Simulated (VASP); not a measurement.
# Ti12S in VASP: single point with PBE

Aim: the single point of Ti12S with PBE.

Program: VASP 6.6.1. These are calculated values, not measurements. Logs are shortened: lines on timing, memory, paths and dates and some standing lists are left out, and cuts for length are marked.

### 1 The cell of the first run

The cell holds a slab with vacuum, 13 atoms: a = 5.876 Å, b = 4.650 Å, c = 21.284 Å, α = 90.00°, β = 90.00°, γ = 90.00°.

### 2 Single point, PBE

Contents of INCAR:

```
PREC     = Accurate       # precision mode
ENCUT    = 520            # plane-wave cutoff, eV
EDIFF    = 1E-6           # SCF threshold, eV
ISMEAR   = 0              # smearing method
SIGMA    = 0.1            # smearing width, eV
LREAL    = False          # projectors in reciprocal space
LASPH    = True           # aspherical terms in the spheres
NELM     = 60             # most SCF steps
ALGO     = Normal         # electronic algorithm
ISIF     = 2              # what is computed and relaxed
LWAVE    = False          # write WAVECAR
LCHARG   = False          # write CHGCAR
LDIPOL   = True         
IDIPOL   = 3            
DIPOL    = 0.5 0.5 0.343
GGA      = PE             # functional
NBANDS   = 87             # bands
```

Contents of KPOINTS:

```
Automatic mesh
0
Gamma
  5 6 1
```

Contents of POSCAR:

```
Ti12S
1.0
    5.8763264169      0.0000000000      0.0000000000
    0.0000000000      4.6504654180      0.0000000000
    0.0000000000      0.0000000000     21.2842241737
Ti S
12 1
Direct
    0.0000000000      0.7500000000      0.1879326194
    0.5000000000      0.7500000000      0.1879326194
    0.2500000000      0.2500000000      0.2277825407
    0.7500000000      0.2500000000      0.2277825407
    0.2500000000      0.7500000000      0.3074823835
    0.7500000000      0.7500000000      0.3074823835
    0.0000000000      0.2500000000      0.3461291986
    0.5000000000      0.2500000000      0.3461291986
    0.0000000000      0.7500000000      0.4220680061
    0.5000000000      0.7500000000      0.4220680061
    0.2500000000      0.2500000000      0.4596937193
    0.7500000000      0.2500000000      0.4596937193
    0.2500000000      0.4166666667      0.5538960314
```

Potentials or basis: VASP PAW PBE potentials, release 64 (Ti_sv, S).

Launch:

```sh
cat potpaw_PBE.64/Ti_sv/POTCAR potpaw_PBE.64/S/POTCAR > POTCAR
mpirun -np 1 vasp_std > vasp.out
```

OUTCAR:

```text
PREC = Accurate
   ENCUT = 520
   EDIFF = 1E-6
   ISMEAR = 0
   LREAL = False
   LASPH = True
   NELM = 60
   ISIF = 2
   GGA = PE

 ion  position               nearest neighbor table
   1  0.000  0.750  0.188-   3 2.88   4 2.88   3 2.88   4 2.88
   2  0.500  0.750  0.188-   3 2.88   4 2.88   3 2.88   4 2.88
   3  0.250  0.250  0.228-   1 2.88   2 2.88   1 2.88   2 2.88   5 2.88   5 2.88   8 2.92   7 2.92

   4  0.750  0.250  0.228-   1 2.88   2 2.88   1 2.88   2 2.88   6 2.88   6 2.88   8 2.92   7 2.92

   5  0.250  0.750  0.307-   9 2.85  10 2.85   7 2.87   8 2.87   7 2.87   8 2.87   3 2.88   3 2.88

   6  0.750  0.750  0.307-   9 2.85  10 2.85   7 2.87   8 2.87   7 2.87   8 2.87   4 2.88   4 2.88

   7  0.000  0.250  0.346-  11 2.83  12 2.83   9 2.83   9 2.83   5 2.87   5 2.87   6 2.87   6 2.87
                             3 2.92   4 2.92
   8  0.500  0.250  0.346-  11 2.83  12 2.83  10 2.83  10 2.83   5 2.87   5 2.87   6 2.87   6 2.87
                             3 2.92   4 2.92
   9  0.000  0.750  0.422-   7 2.83   7 2.83   5 2.85   6 2.85  12 2.86  11 2.86  11 2.86  12 2.86

  10  0.500  0.750  0.422-   8 2.83   8 2.83   5 2.85   6 2.85  12 2.86  11 2.86  11 2.86  12 2.86

  11  0.250  0.250  0.460-  13 2.15   8 2.83   7 2.83  10 2.86   9 2.86   9 2.86  10 2.86
  12  0.750  0.250  0.460-   7 2.83   8 2.83   9 2.86  10 2.86   9 2.86  10 2.86
  13  0.250  0.417  0.554-  11 2.15

  LATTYP: Found a simple orthorhombic cell.
 ALAT       =     4.6504654180
 B/A-ratio  =     1.2635996376
 C/A-ratio  =     4.5767944196

  Lattice vectors:

 A1 = (   0.0000000000,  -4.6504654180,   0.0000000000)
 A2 = (   5.8763264169,   0.0000000000,   0.0000000000)
 A3 = (   0.0000000000,   0.0000000000,  21.2842241737)

Analysis of symmetry for initial positions (statically):
=====================================================================
 Subroutine PRICEL returns:
 Original cell was already a primitive cell.

 Routine SETGRP: Setting up the symmetry group for a
 simple orthorhombic supercell.

 Subroutine GETGRP returns: Found  2 space group operations
 (whereof  1 operations were pure point group operations)
 out of a pool of  8 trial point group operations.

The static configuration has the point symmetry C_1 .
 The point group associated with its full space group is C_1h.

Analysis of symmetry for dynamics (positions and initial velocities):
=====================================================================
 Subroutine PRICEL returns:
 Original cell was already a primitive cell.

 Routine SETGRP: Setting up the symmetry group for a
 simple orthorhombic supercell.

 Subroutine GETGRP returns: Found  2 space group operations
 (whereof  1 operations were pure point group operations)
 out of a pool of  8 trial point group operations.

The dynamic configuration has the point symmetry C_1 .
 The point group associated with its full space group is C_1h.

 Subroutine INISYM returns: Found  2 space group operations
 (whereof  1 operations are pure point group operations),
 and found     1 'primitive' translations

----------------------------------------------------------------------------------------

                                     Primitive cell

  volume of cell :     581.6479

  direct lattice vectors                    reciprocal lattice vectors
     5.876326417  0.000000000  0.000000000     0.170174345  0.000000000  0.000000000
     0.000000000  4.650465418  0.000000000     0.000000000  0.215032241  0.000000000
     0.000000000  0.000000000 21.284224174     0.000000000  0.000000000  0.046983155

  length of vectors
     5.876326417  4.650465418 21.284224174     0.170174345  0.215032241  0.046983155

  position of ions in fractional coordinates (direct lattice)
     0.000000000  0.750000000  0.187932619
     0.500000000  0.750000000  0.187932619
     0.250000000  0.250000000  0.227782541
     0.750000000  0.250000000  0.227782541
     0.250000000  0.750000000  0.307482384
     0.750000000  0.750000000  0.307482384
     0.000000000  0.250000000  0.346129199
     0.500000000  0.250000000  0.346129199
     0.000000000  0.750000000  0.422068006
     0.500000000  0.750000000  0.422068006
     0.250000000  0.250000000  0.459693719
     0.750000000  0.250000000  0.459693719
     0.250000000  0.416666667  0.553896031

[... 39 lines left out ...]

 Found     12 irreducible k-points:

 Following reciprocal coordinates:
            Coordinates               Weight
  0.000000  0.000000  0.000000      1.000000
  0.200000  0.000000  0.000000      2.000000
  0.400000  0.000000  0.000000      2.000000
  0.000000  0.166667  0.000000      2.000000
  0.200000  0.166667  0.000000      4.000000
  0.400000  0.166667  0.000000      4.000000
  0.000000  0.333333  0.000000      2.000000
  0.200000  0.333333  0.000000      4.000000
  0.400000  0.333333  0.000000      4.000000
  0.000000  0.500000  0.000000      1.000000
  0.200000  0.500000  0.000000      2.000000
  0.400000  0.500000  0.000000      2.000000
   k-points           NKPTS =     12   k-points in BZ     NKDIM =     12   number of bands    NBANDS=     87
   number of dos      NEDOS =    301   number of ions     NIONS =     13
   total plane-waves  NPLWV = 276480
   dimension x,y,z NGX =    48 NGY =   36 NGZ =  160
   dimension x,y,z NGXF=    96 NGYF=   72 NGZF=  320
   ions per type =              12   1
   NGX,Y,Z   is equivalent  to a cutoff of  13.58, 12.87, 12.50 a.u.
   NGXF,Y,Z  is equivalent  to a cutoff of  27.16, 25.74, 24.99 a.u.
 SYSTEM =  unknown system
   PREC   = accura    normal or accurate (medium, high low for compatibility)
   ISTART =      0    job   : 0-new  1-cont  2-samecut
   ICHARG =      2    charge: 1-file 2-atom 10-const
   ISPIN  =      1    spin polarized calculation?
   LNONCOLLINEAR =      F non collinear calculations
   LSORBIT =      F    spin-orbit coupling
   LASPH  =      T    aspherical Exc in radial PAW
   ENCUT  =  520.0 eV  38.22 Ry    6.18 a.u.  10.93  8.65 39.57*2*pi/ulx,y,z
   NELM   =     60;   NELMIN=  2; NELMDL= -5     # of ELM steps
   EDIFF  = 0.1E-05   stopping-criterion for ELM
   LREAL  =      F    real-space projection
   EDIFFG = 0.1E-04   stopping-criterion for IOM
   NSW    =      0    number of steps for IOM
   IBRION =     -1    ionic relax: 0-MD 1-quasi-New 2-CG
   NFREE  =      0    steps in history (QN), initial steepest desc. (CG)
   ISIF   =      2    stress and relaxation
   ISYM   =      2    0-nonsym 1-usesym 2-fastsym
   POTIM  = 0.5000    time-step for ionic-motion
   TEBEG  =    0.0;   TEEND  =   0.0 temperature during run
   PSTRESS=    0.0 pullay stress
   NELECT =     150.0000    total number of electrons
   NUPDOWN=      -1.0000    fix difference up-down
   EMIN   =  10.00;   EMAX   =-10.00  energy-range for DOS
   EFERMI =   0.00;   METHOD = LEGACY
   ISMEAR =     0;   SIGMA  =   0.10  broadening in eV -4-tet -1-fermi 0-gaus
   EFERMI_NEDOS =   21; number of points for ismear=-14 and -15
   IALGO  =     38    algorithm
   IMIX   =      4    mixing-type and parameters
     AMIX     =   0.40;   BMIX     =  1.00
     AMIX_MAG =   1.60;   BMIX_MAG =  1.00
  volume/ion in A,a.u.               =      44.74       301.93
  Fermi-wavevector in a.u.,A,eV,Ry     =   1.042042  1.969174 14.773905  1.085851
  Thomas-Fermi vector in A             =   2.176690
   LORBIT       =      0    0 simple, 1 ext, 2 COOP (PROOUT), +10 PAW based schemes
   GGA     = PE    functional components
   LHFCALC =     F    Hartree Fock is set to
   AEXX    =    0.0000 exact exchange contribution
   IVDW    =     0    specifies the selected vdW correction
   LEPSILON=     F    determine dielectric tensor
   LRPA    =     F    only Hartree local field effects (RPA)
 non-spin polarized calculation
 Gauss-broadening in eV      SIGMA  =   0.10
  energy-cutoff  :      520.00
  volume of cell :      581.65
 maximum number of plane-waves:     15708
 NGX is ok and might be reduce to    48

 dipolmoment           0.000000      0.000000     -0.048132 electrons x Angstroem

 number of electron     150.0000022 magnetization

 dipolmoment           0.000000      0.000000      0.272452 electrons x Angstroem

 Free energy of the ion-electron system (eV)
  ---------------------------------------------------
  ext. energy  EPLUGINS =         0.00000000
  ---------------------------------------------------
  free energy    TOTEN  =       -93.18837804 eV

  energy without entropy =      -93.09624859  energy(sigma->0) =      -93.14231332

 E-fermi :   0.4619     XC(G=0):  -5.3888

 val. band max:        0.4564817363   @ k =   0.4000   0.3333   0.0000
 cond. band min:       0.4657909976   @ k =   0.0000   0.0000   0.0000
 fundamental gap:      0.0093092613
 Fermi energy:         0.4618570145

 k-point     1 :       0.0000    0.0000    0.0000
  band No.  band energies     occupation
      1     -56.5820      2.00000
      2     -56.5676      2.00000
      3     -56.5373      2.00000
      4     -56.3810      2.00000
      5     -56.3130      2.00000
      6     -56.3017      2.00000
[... 1069 lines left out ...]
     86       0.9709      0.00000
     87       1.1149      0.00000

------------------------ aborting loop because EDIFF is reached ----------------------------------------

 vacuum level on the upper side and lower side of the slab       (xc-potential included)         0.724        -1.018

  FORCE on cell =-STRESS in cart. coord.  units (eV):
  Direction    XX          YY          ZZ          XY          YZ          ZX
  --------------------------------------------------------------------------------------
  -------------------------------------------------------------------------------------
  Total       -5.4272604     -2.2819654     -1.7803711      0.0000000      0.5464530      0.0000000
  in kB      -14.9496520     -6.2857846     -4.9041186      0.0000000      1.5052312      0.0000000
  external PRESSURE =      -8.7131851 kB  Pullay stress =       0.0000000 kB

 VOLUME and BASIS-vectors are now :
 -----------------------------------------------------------------------------
  energy-cutoff  :      520.00
  volume of cell :      581.65
      direct lattice vectors                 reciprocal lattice vectors
     5.876326417  0.000000000  0.000000000     0.170174345  0.000000000  0.000000000
     0.000000000  4.650465418  0.000000000     0.000000000  0.215032241  0.000000000
     0.000000000  0.000000000 21.284224174     0.000000000  0.000000000  0.046983155

 POSITION                                       TOTAL-FORCE (eV/Angst)
 -----------------------------------------------------------------------------------
      0.00000      3.48785      4.00000        -0.025636     -0.002160      0.320130
      2.93816      3.48785      4.00000         0.025636     -0.002160      0.320130
      1.46908      1.16262      4.84817         0.000000     -0.006918      0.076125
      4.40724      1.16262      4.84817         0.000000      0.002064      0.069000
      1.46908      3.48785      6.54452         0.000000      0.059167     -0.230706
      4.40724      3.48785      6.54452         0.000000      0.017578     -0.449501
      0.00000      1.16262      7.36709        -0.110290     -0.047696     -0.135655
      2.93816      1.16262      7.36709         0.110290     -0.047696     -0.135655
      0.00000      3.48785      8.98339        -0.116387      0.005802      0.056635
      2.93816      3.48785      8.98339         0.116387      0.005802      0.056635
      1.46908      1.16262      9.78422         0.000000     -0.184687     -0.750452
      4.40724      1.16262      9.78422         0.000000     -0.060938      0.834063
      1.46908      1.93769     11.78925         0.000000      0.261841     -0.030748
 -----------------------------------------------------------------------------------
    total drift:                               -0.000000     -0.000032      0.000378

  FREE ENERGIE OF THE ION-ELECTRON SYSTEM (eV)
  ---------------------------------------------------
  free  energy   TOTEN  =       -93.1883780430 eV

  energy  without entropy=      -93.0962485909  energy(sigma->0) =      -93.14231332

 vacuum level on the upper side and lower side of the slab         5.910         4.099
```

Run time: 62 min. Hardware: 1 thread of Intel Xeon 8259CL, shared host; peak memory 0.79 GiB.

Results:

```yaml
Free_energy: -93.1884 eV
Largest_force: 0.836 eV/Å
Band_gap_on_the_k_mesh: zero (bands 75 and 76 overlap by 0.29 eV)
```

Forces in eV/Å, atoms in the order of the input:
```
Ti  -0.026 -0.002  0.320
Ti   0.026 -0.002  0.320
Ti   0.000 -0.007  0.076
Ti   0.000  0.002  0.069
Ti   0.000  0.059 -0.231
Ti   0.000  0.018 -0.450
Ti  -0.110 -0.048 -0.136
Ti   0.110 -0.048 -0.136
Ti  -0.116  0.006  0.057
Ti   0.116  0.006  0.057
Ti   0.000 -0.185 -0.750
Ti   0.000 -0.061  0.834
S    0.000  0.262 -0.031
```
